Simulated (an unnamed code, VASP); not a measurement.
HfMg6Ga in VASP and in the unnamed code

File INCAR:

```
SYSTEM = HfMg6Ga
PREC = Accurate
ENCUT = 520
EDIFF = 1E-6
ISMEAR = -1
SIGMA = 0.05
LREAL = .FALSE.
LASPH = .TRUE.
NELM = 80
ALGO = Fast
ISIF = 2
LWAVE = .FALSE.
LCHARG = .FALSE.
GGA = PE
NBANDS = 28
```

File KPOINTS:

```
Automatic mesh
0
G
  6 5 5
  0 0 0
```

POSCAR

```
HfMg6Ga
1.0
    4.9995320000      0.0000000000      0.0000000000
    0.0000000000      2.9990610000      5.6605095000
    0.0000000000     -2.9990610000      5.6605095000
Hf Ga Mg
1 1 6
Direct
    0.5000000000      0.6766380000      0.6766380000
    0.5000000000      0.1673630000      0.1673630000
    0.0000000000      0.8289820000      0.8289820000
    0.0000000000      0.3202380000      0.3202380000
    0.0000000000      0.3338080000      0.8238020000
    0.0000000000      0.8238020000      0.3338080000
    0.5000000000      0.1748090000      0.6743550000
    0.5000000000      0.6743550000      0.1748090000
```

input.yaml

```yaml
crystal:
  lattice:
    - [4.999532, 0.0, 0.0]
    - [0.0, 2.999061, 5.6605095]
    - [0.0, -2.999061, 5.6605095]
  atoms:
    - { symbol: Hf, position: [0.5, 0.676638, 0.676638] }
    - { symbol: Ga, position: [0.5, 0.167363, 0.167363] }
    - { symbol: Mg, position: [0.0, 0.828982, 0.828982] }
    - { symbol: Mg, position: [0.0, 0.320238, 0.320238] }
    - { symbol: Mg, position: [0.0, 0.333808, 0.823802] }
    - { symbol: Mg, position: [0.0, 0.823802, 0.333808] }
    - { symbol: Mg, position: [0.5, 0.174809, 0.674355] }
    - { symbol: Mg, position: [0.5, 0.674355, 0.174809] }
hamiltonian:
  xc: pbe
  pseudopotentials: { kind: paw }
kpoints:
  mp_grid: { grid: [6, 5, 5] }
scf:
  occupations: { method: fermi_dirac, width: 0.05 }
output:
  forces: true
  stress: true
  eigenvalues: true
```

Alike in both runs: task single point; functional PBE; k mesh 6 × 5 × 5; occupations fermi-dirac, width 0.05 eV; no spin polarisation.

|  | VASP | unnamed code |
| --- | --- | --- |
| version | VASP 6.6.1 | unnamed code |
| potentials or method | VASP PAW PBE potentials, release 64 (Hf_pv, Ga_d, Mg) | unnamed-code PAW |
| plane-wave cutoff (eV) | 520 | 420 |
| valence electrons in the cell | 35 | 99 |

The unnamed code gave:

- gap on the k mesh at the Fermi level (eV): none
- pressure (GPa): 0.1
- traceless stress, the component that is largest in VASP (GPa): 0.45
- rms of the force components (eV/Å): 0.021

Q: Which values does VASP return?

A: gap on the k mesh at the Fermi level (eV): none; pressure (GPa): 0.0; traceless stress, the component that is largest in VASP (GPa): 0.46; rms of the force components (eV/Å): 0.021.

Atom by atom the forces differ by 0.000 eV/Å (rms over components). A gap of «none» marks a metal or a gap that the smearing closes. With one functional, cell and mesh, what is left measures potentials, basis and numerics. VASP's potentials hold 35 valence electrons a cell and the unnamed code's 99, so a difference there can come from the potentials and not from the codes.

Spin-orbit coupling is off throughout.

Time and hardware:

- unnamed code: 7.9 s of wall time on 4 threads of an Arm Neoverse V1, started by `dft run input.yaml --threads 4 --pin off --max-ram 10240MiB --backend cpu --events-out ev --progress --plain --runs-dir out`.

Each run was timed once on a shared host, so it is rough. A time includes anything else that the run computed. The unnamed code was a development build.
